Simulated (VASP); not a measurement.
# LiHS: single point with PBE0

LiHS:

```
Li H S
1.0
     6.11033    0.00000    0.00000
     0.00000    2.79987    2.75386
     0.00000   -2.79987    2.75386
Li H S
2 2 2
Direct
  0.50000 0.50131 0.50131
  0.00000 0.50131 0.50131
  0.25000 0.13039 0.98933
  0.75000 0.98933 0.13039
  0.75000 0.99907 0.47259
  0.25000 0.47259 0.99907
```

```
Program                            : VASP 6.6.1
Task                               : single point
Functional                         : PBE0
Potentials or basis                : VASP PAW PBE potentials, release 64 (Li_sv, H, S)
Cutoff                             : 650 eV
k mesh                             : 4 × 4 × 4
Occupations                        : fermi-dirac, width 0.02 eV
Spin                               : no spin polarisation
Dipole correction                  : no
Grid for exact exchange (PRECFOCK) : Normal
Further INCAR settings             : ALGO = Normal; EDIFF = 1e-06; NBANDS = 19
Share of exact exchange            : 0.25
```

```yaml
Pressure: -0.2 GPa
Largest_force: 0.126 eV/Å
Band_gap_on_the_k_mesh: 5.42 eV
```

Forces on the atoms (eV/Å):
```
Li   0.000  0.000  0.003
Li   0.000  0.000  0.003
H    0.000  0.085  0.091
H    0.000 -0.085  0.091
S    0.000  0.085 -0.093
S    0.000 -0.085 -0.093
```

Stress tensor (GPa, compression positive):
```
-0.08  0.00  0.00
 0.00 -0.30  0.00
 0.00  0.00 -0.28
```

Levels at points of the mesh, in eV from the valence-band top:
| k point | band 6 | band 7 | band 8 | band 9 | band 10 | band 11 | band 12 | band 13 | band 14 | band 15 |
| --- | --- | --- | --- | --- | --- | --- | --- | --- | --- | --- |
| (0.00, 0.00, 0.00) | -3.39 | -2.35 | -0.69 | -0.66 | 0.00 | 5.42 | 5.73 | 7.13 | 7.14 | 9.97 |
| (0.50, 0.00, 0.00) | -3.38 | -1.37 | -1.37 | -0.71 | -0.71 | 5.92 | 5.92 | 7.48 | 7.48 | 10.49 |
| (0.00, 0.50, 0.00) | -3.22 | -2.53 | -1.45 | -0.95 | -0.48 | 6.42 | 7.86 | 8.91 | 9.63 | 9.73 |
| (0.50, 0.50, 0.00) | -3.22 | -2.81 | -1.14 | -0.59 | -0.47 | 6.26 | 7.90 | 8.29 | 9.12 | 9.58 |
| (0.00, 0.50, 0.50) | -4.81 | -2.34 | -1.87 | -1.04 | -0.99 | 6.13 | 6.19 | 8.04 | 9.57 | 12.24 |
| (0.50, 0.50, 0.50) | -5.17 | -2.14 | -2.14 | -1.14 | -1.14 | 7.48 | 7.48 | 9.56 | 9.56 | 10.24 |

It took 35 min on 1 thread of Intel(R) Xeon(R) Platinum 8259CL CPU @ 2.50GHz (Skylake/Cascade Lake), on a shared host, peak memory 0.3 GiB.

Caveat: the PAW data sets were made with another functional, which shifts forces and pressure a little. A k mesh can miss the band edges.
